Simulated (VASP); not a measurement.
# FrF in VASP: further runs, part 2 of 2

VASP 6.6.1. Earlier steps stand in the parts before.

## (3) Single point, PBE

This run uses another cell than the first one, of 28.60 Å³/atom.

INCAR reads:

```
PREC = Accurate
ENCUT = 600
EDIFF = 1E-6
ISMEAR = 0
SIGMA = 0.05
LREAL = F
LASPH = T
NELM = 120
ALGO = Normal
ISIF = 2
LWAVE = F
LCHARG = F
GGA = PE
NBANDS = 15
GGA_COMPAT = F
```

KPOINTS reads:

```
Automatic mesh
0
Gamma
  10 10 10
```

POSCAR reads:

```
FrF
1.0
    3.8152046831      0.0000000000      0.0000000000
    0.0000000000      3.8152046831      0.0000000000
    0.0000000000      0.0000000000      3.9296608236
Fr F
1 1
Direct
    0.0000000000      0.0000000000      0.0000000000
    0.5000000000      0.5000000000      0.5000000000
```

Potentials or basis: VASP PAW PBE potentials, release 64 (Fr_sv, F).

The run is started by

```bash
$ cat potpaw_PBE.64/Fr_sv/POTCAR potpaw_PBE.64/F/POTCAR > POTCAR
$ mpirun -np 1 vasp_std > vasp.out
```

OUTCAR:

```text
PREC = Accurate
   ENCUT = 600
   EDIFF = 1E-6
   ISMEAR = 0
   LREAL = F
   LASPH = T
   NELM = 120
   ISIF = 2
   GGA = PE

 ion  position               nearest neighbor table
   1  0.000  0.000  0.000-
   2  0.500  0.500  0.500-

  LATTYP: Found a simple tetragonal cell.
 ALAT       =     3.8152046831
 C/A-ratio  =     1.0300000000

  Lattice vectors:

 A1 = (   3.8152046831,   0.0000000000,   0.0000000000)
[... 614 lines left out ...]
     15      12.1485      0.00000

 [... further k-points ...]

------------------------ aborting loop because EDIFF is reached ----------------------------------------

  FORCE on cell =-STRESS in cart. coord.  units (eV):
  Direction    XX          YY          ZZ          XY          YZ          ZX
  --------------------------------------------------------------------------------------
  -------------------------------------------------------------------------------------
  Total       -0.0459664     -0.0459664     -0.6609328      0.0000000      0.0000000      0.0000000
  in kB       -1.2875398     -1.2875398    -18.5130137      0.0000000      0.0000000      0.0000000
  external PRESSURE =      -7.0293645 kB  Pullay stress =       0.0000000 kB

 VOLUME and BASIS-vectors are now :
 -----------------------------------------------------------------------------
  energy-cutoff  :      600.00
  volume of cell :       57.20
      direct lattice vectors                 reciprocal lattice vectors
     3.815204683  0.000000000  0.000000000     0.262109135  0.000000000  0.000000000
     0.000000000  3.815204683  0.000000000     0.000000000  0.262109135  0.000000000
     0.000000000  0.000000000  3.929660824     0.000000000  0.000000000  0.254474889

 POSITION                                       TOTAL-FORCE (eV/Angst)
 -----------------------------------------------------------------------------------
      0.00000      0.00000      0.00000         0.000000      0.000000      0.000000
      1.90760      1.90760      1.96483         0.000000      0.000000      0.000000
 -----------------------------------------------------------------------------------
    total drift:                                0.000000      0.000000      0.000000

  FREE ENERGIE OF THE ION-ELECTRON SYSTEM (eV)
  ---------------------------------------------------
  free  energy   TOTEN  =        -7.3991755560 eV

  energy  without entropy=       -7.3991755560  energy(sigma->0) =       -7.39917556
```

OSZICAR:

```text
N       E                     dE             d eps       ncg     rms          rms(c)
DAV:   1     0.113902012531E+03    0.11390E+03   -0.76432E+03  3780   0.106E+03
DAV:   2    -0.138472022391E+01   -0.11529E+03   -0.10412E+03  5558   0.209E+02
DAV:   3    -0.891361791791E+01   -0.75289E+01   -0.74877E+01  5208   0.614E+01
DAV:   4    -0.902912559698E+01   -0.11551E+00   -0.11547E+00  5527   0.706E+00
DAV:   5    -0.903072303308E+01   -0.15974E-02   -0.15973E-02  5572   0.711E-01    0.667E+00
DAV:   6    -0.750279917196E+01    0.15279E+01   -0.40928E+00  4109   0.243E+01    0.251E+00
DAV:   7    -0.744413710281E+01    0.58662E-01   -0.38269E-01  4622   0.492E+00    0.162E+00
DAV:   8    -0.740046038935E+01    0.43677E-01   -0.14524E-01  4326   0.325E+00    0.519E-01
DAV:   9    -0.739897032976E+01    0.14901E-02   -0.29180E-02  5274   0.120E+00    0.266E-01
DAV:  10    -0.739929333274E+01   -0.32300E-03   -0.46155E-03  4619   0.578E-01    0.122E-01
DAV:  11    -0.739916807115E+01    0.12526E-03   -0.65339E-04  4529   0.201E-01    0.422E-02
DAV:  12    -0.739922062912E+01   -0.52558E-04   -0.25616E-04  4995   0.118E-01    0.620E-02
DAV:  13    -0.739917504865E+01    0.45580E-04   -0.10255E-04  4711   0.756E-02    0.921E-03
DAV:  14    -0.739917555600E+01   -0.50735E-06   -0.65569E-06  4788   0.166E-02
   1 F= -.73991756E+01 E0= -.73991756E+01  d E =-.247870E-19
```

stdout:

```text
POSCAR found type information on POSCAR FrF
 POSCAR found :  2 types and       2 ions
 scaLAPACK will be used
 LDA part: xc-table for (Slater+PW92), standard interpolation
 POSCAR, INCAR and KPOINTS ok, starting setup
 FFT: planning ... GRIDC
 FFT: planning ... GRID_SOFT
 FFT: planning ... GRID
 WAVECAR not read
 entering main loop
```

Wall time 49 s (1 thread of Intel Xeon 6975P-C (Granite Rapids), shared host); peak memory 0.31 GiB.

Results:

| Item | Value |
| --- | --- |
| Free energy | -7.3992 eV |
| Pressure | -0.7 GPa |
| Band gap on the k mesh | 4.71 eV |

Levels at points of the mesh, in eV from the valence-band top:
```csv
k point,band 5,band 6,band 7,band 8,band 9,band 10,band 11,band 12
"(0.00, 0.00, 0.00)",-4.19,-0.03,0.00,0.00,4.71,6.12,6.16,13.10
"(0.50, 0.00, 0.00)",-3.88,-0.74,-0.31,-0.23,6.94,7.09,10.25,10.49
"(0.50, 0.50, 0.00)",-3.82,-0.22,-0.14,-0.14,5.91,7.10,9.94,9.94
"(0.00, 0.00, 0.50)",-3.93,-0.74,-0.24,-0.24,6.75,6.93,10.50,10.74
"(0.50, 0.00, 0.50)",-3.72,-0.17,-0.11,-0.10,6.12,6.95,10.18,10.46
"(0.50, 0.50, 0.50)",-5.26,-0.75,-0.74,-0.74,7.52,7.85,7.85,12.46
```

Caveat: spin-orbit coupling is left out, which moves the levels of the heavy elements.

## (4) Single point, PBE

INCAR reads:

```
SYSTEM = FrF
ALGO = Normal
EDIFF = 1E-6
ENCUT = 600
GGA = PE
GGA_COMPAT = .False.
ISIF = 2
ISMEAR = 0
LASPH = .True.
LCHARG = .True.
LELF = .True.
LREAL = .False.
LVHAR = .True.
LWAVE = .False.
NBANDS = 15
NELM = 120
PREC = Accurate
SIGMA = 0.05
```

KPOINTS reads:

```
k-points
0
Gamma
  10 10 10
  0 0 0
```

POSCAR reads:

```
FrF
1.0
    3.8152046831      0.0000000000      0.0381520468
    0.0000000000      3.8152046831      0.0000000000
    0.0381520468      0.0000000000      3.8152046831
Fr F
1 1
Direct
    0.0000000000      0.0000000000      0.0000000000
    0.5000000000      0.5000000000      0.5000000000
```

The run is started by

```bash
$ cat potpaw_PBE.64/Fr_sv/POTCAR potpaw_PBE.64/F/POTCAR > POTCAR
$ mpirun -np 1 vasp_std > vasp.out
```

It took 69 s on 1 thread of Intel Xeon 6975P-C (Granite Rapids), shared host; peak memory 0.37 GiB.

It converged, with:

```yaml
Free_energy: -7.4086 eV
Pressure: -0.1 GPa
Band_gap_on_the_k_mesh: 4.86 eV
```

Stress tensor (GPa, compression positive):
```
-0.13  0.00  0.06
 0.00 -0.13  0.00
 0.06  0.00 -0.13
```

Levels at points of the mesh, in eV from the valence-band top:
| k point | band 5 | band 6 | band 7 | band 8 | band 9 | band 10 | band 11 | band 12 |
| --- | --- | --- | --- | --- | --- | --- | --- | --- |
| (0.00, 0.00, 0.00) | -4.13 | -0.03 | -0.02 | 0.00 | 4.86 | 6.18 | 6.18 | 13.44 |
| (0.50, 0.00, 0.00) | -3.81 | -0.79 | -0.30 | -0.30 | 7.05 | 7.09 | 10.67 | 10.68 |
| (0.00, 0.50, 0.00) | -3.80 | -0.79 | -0.32 | -0.28 | 7.05 | 7.09 | 10.62 | 10.72 |
| (0.50, 0.50, 0.00) | -3.60 | -0.22 | -0.12 | -0.12 | 6.10 | 7.10 | 10.33 | 10.34 |
| (0.50, 0.00, 0.50) | -3.60 | -0.22 | -0.13 | -0.11 | 6.10 | 7.11 | 10.28 | 10.39 |
| (0.50, 0.50, 0.50) | -5.34 | -0.81 | -0.81 | -0.80 | 7.75 | 7.85 | 7.95 | 12.62 |

Caveat: spin-orbit coupling is left out, which moves the levels of the heavy elements. A k mesh can miss the band edges.

## (5) Single point, HSE06

POSCAR reads:

```
FrF
1.0
    3.8152046831      0.0000000000      0.0000000000
    0.0000000000      3.8152046831      0.0000000000
    0.0000000000      0.0000000000      3.8152046831
Fr F
1 1
Direct
    0.0000000000      0.0000000000      0.0000000000
    0.5000000000      0.5000000000      0.5000000000
```

INCAR.step1 reads:

```
ALGO = Normal ; EDIFF = 1E-5
ENCUT = 520 ; GGA = PE
GGA_COMPAT = False ; ISIF = 2
ISMEAR = 0 ; LASPH = True
LCHARG = False ; LREAL = False
LWAVE = True ; NBANDS = 15
NELM = 120 ; PREC = Accurate
SIGMA = 0.05
```

INCAR.step2 reads:

```
ALGO = Normal ; EDIFF = 1E-6
ENCUT = 520 ; GGA = PE
GGA_COMPAT = False ; HFSCREEN = 0.2079
ISIF = 2 ; ISMEAR = 0
ISTART = 1 ; LASPH = True
LCHARG = False ; LHFCALC = True
LREAL = False ; LWAVE = False
NBANDS = 15 ; NELM = 120
PREC = Accurate ; PRECFOCK = Normal
SIGMA = 0.05
```

KPOINTS reads:

```
k-points
0
Gamma
  4 4 4
```

The run is started by

```bash
$ cat potpaw_PBE.64/Fr_sv/POTCAR potpaw_PBE.64/F/POTCAR > POTCAR
$ cp INCAR.step1 INCAR
$ mpirun -np 1 vasp_std > vasp.out
$ cp INCAR.step2 INCAR
$ mpirun -np 1 vasp_std > vasp.out
```

It took 3.5 min on 1 thread of Intel Xeon 6975P-C (Granite Rapids), shared host; peak memory 0.28 GiB.

It converged, with:

| Item | Value |
| --- | --- |
| Free energy | -9.0791 eV |
| Pressure | -0.7 GPa |
| Band gap on the k mesh | 6.71 eV |

Levels at points of the mesh, in eV from the valence-band top:
```tsv
k point	band 5	band 6	band 7	band 8	band 9	band 10	band 11	band 12
(0.00, 0.00, 0.00)	-3.78	0.00	0.00	0.00	6.71	7.99	7.99	15.59
(0.50, 0.00, 0.00)	-3.39	-0.80	-0.33	-0.33	8.93	8.95	12.70	12.70
(0.50, 0.50, 0.00)	-3.17	-0.26	-0.10	-0.10	7.94	8.99	12.31	12.31
(0.50, 0.50, 0.50)	-5.04	-0.82	-0.82	-0.82	9.74	9.74	9.74	14.93
```

Caveat: the PAW data sets were made with another functional, which shifts forces and pressure a little; spin-orbit coupling is left out, which moves the levels of the heavy elements.

## (6) Summary

| level | cell | k mesh | cutoff (eV) | grid for exact exchange (PRECFOCK) | share of exact exchange | screening parameter | gap on the mesh (eV) | pressure (GPa) |
| --- | --- | --- | --- | --- | --- | --- | --- | --- |
| PBE | a = 3.815 Å, 2 atoms, atomic positions A | 10 × 10 × 10 | 600 | - | - | - | 4.88 | -0.2 |
| PBE | a = 3.815, b = 3.815, c = 3.930 Å, 2 atoms, atomic positions B | 10 × 10 × 10 | 600 | - | - | - | 4.71 | -0.7 |
| PBE | a = 3.815 Å, angles 90.0, 88.9, 90.0°, 2 atoms, atomic positions B | 10 × 10 × 10 | 600 | - | - | - | 4.86 | -0.1 |
| HSE06 | a = 3.815 Å, 2 atoms, atomic positions B | 4 × 4 × 4 | 520 | Normal | 0.25 | 0.2079 1/Å | 6.71 | -0.7 |

Alike in all rows: task single point; potentials or basis VASP PAW PBE potentials, release 64 (Fr_sv, F); no spin polarisation; smearing gaussian 0.05 eV.

Caveats: spin-orbit coupling is left out, which moves the levels of the heavy elements; the PAW data sets were made with another functional, which shifts forces and pressure a little (at least some runs).

Absolute energies hang on the potentials; compare differences alone.
